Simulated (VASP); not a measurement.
Write the native input for VASP 6.6.1 that does the following.

```
Task                   : single point
Functional             : r2SCAN
Potentials or basis    : VASP PAW PBE potentials, release 64 (Cd, Se, S)
Cutoff                 : 520 eV
k mesh                 : 6 × 6 × 2
Occupations            : gaussian, width 0.02 eV
Spin                   : no spin polarisation
Dipole correction      : no
Further INCAR settings : ALGO = Normal; EDIFF = 1e-07; NBANDS = 66
```

The system is Cd3SeS2.

```
Cd Se S
1.0
     4.25702    0.00000    0.00000
    -2.12851    3.68669    0.00000
     0.00000    0.00000   20.82312
Cd Se S
6 2 4
Direct
  0.66667 0.33333 0.99979
  0.66667 0.33333 0.33800
  0.66667 0.33333 0.66179
  0.33333 0.66667 0.16179
  0.33333 0.66667 0.49978
  0.33333 0.66667 0.83800
  0.66667 0.33333 0.79076
  0.33333 0.66667 0.29076
  0.66667 0.33333 0.12336
  0.66667 0.33333 0.46130
  0.33333 0.66667 0.62336
  0.33333 0.66667 0.96130
```

The input as run:

POSCAR

```
Cd3SeS2
1.0
    4.2570224330      0.0000000000      0.0000000000
   -2.1285112165      3.6866895714      0.0000000000
    0.0000000000      0.0000000000     20.8231224000
Cd Se S
6 2 4
Direct
    0.6666666667      0.3333333333      0.9997850000
    0.6666666667      0.3333333333      0.3380020000
    0.6666666667      0.3333333333      0.6617890000
    0.3333333333      0.6666666667      0.1617890000
    0.3333333333      0.6666666667      0.4997850000
    0.3333333333      0.6666666667      0.8380020000
    0.6666666667      0.3333333333      0.7907640000
    0.3333333333      0.6666666667      0.2907640000
    0.6666666667      0.3333333333      0.1233560000
    0.6666666667      0.3333333333      0.4613040000
    0.3333333333      0.6666666667      0.6233560000
    0.3333333333      0.6666666667      0.9613040000
```

INCAR.step1

```
PREC     = Accurate       # precision mode
ENCUT    = 520            # plane-wave cutoff, eV
ISMEAR   = 0              # smearing method
SIGMA    = 0.02           # smearing width, eV
LREAL    = F              # projectors in reciprocal space
LASPH    = T              # aspherical terms in the spheres
NELM     = 100            # most SCF steps
NBANDS   = 66             # bands
GGA      = PE             # functional
ALGO     = Normal         # electronic algorithm
EDIFF    = 1E-4           # SCF threshold, eV
LWAVE    = T              # write WAVECAR
LCHARG   = F              # write CHGCAR
```

INCAR.step2

```
PREC     = Accurate       # precision mode
ENCUT    = 520            # plane-wave cutoff, eV
EDIFF    = 1E-7           # SCF threshold, eV
ISMEAR   = 0              # smearing method
SIGMA    = 0.02           # smearing width, eV
LREAL    = F              # projectors in reciprocal space
LASPH    = T              # aspherical terms in the spheres
NELM     = 100            # most SCF steps
ALGO     = Normal         # electronic algorithm
ISIF     = 2              # what is computed and relaxed
LWAVE    = F              # write WAVECAR
LCHARG   = F              # write CHGCAR
METAGGA  = R2SCAN         # meta-GGA
LMIXTAU  = T            
NBANDS   = 66             # bands
ISTART   = 1
```

KPOINTS

```
regular mesh
0
Gamma
  6 6 2
```

Potentials or basis: VASP PAW PBE potentials, release 64 (Cd, Se, S).

Launch:

```sh
$ cat potpaw_PBE.64/Cd/POTCAR potpaw_PBE.64/Se/POTCAR potpaw_PBE.64/S/POTCAR > POTCAR
$ cp INCAR.step1 INCAR
$ mpirun -np 1 vasp_std > vasp.out
$ cp INCAR.step2 INCAR
$ mpirun -np 1 vasp_std > vasp.out
```

It gave:

The pressure is -1.2 GPa, the largest force is 0.025 eV/Å and the band gap on the k mesh is 1.18 eV.

Caveat: the PAW data sets were made with another functional, which shifts forces and pressure a little.

Wall time 37 min on 1 thread of Intel Xeon 8481C, with other jobs on the host, peak memory 0.58 GiB.
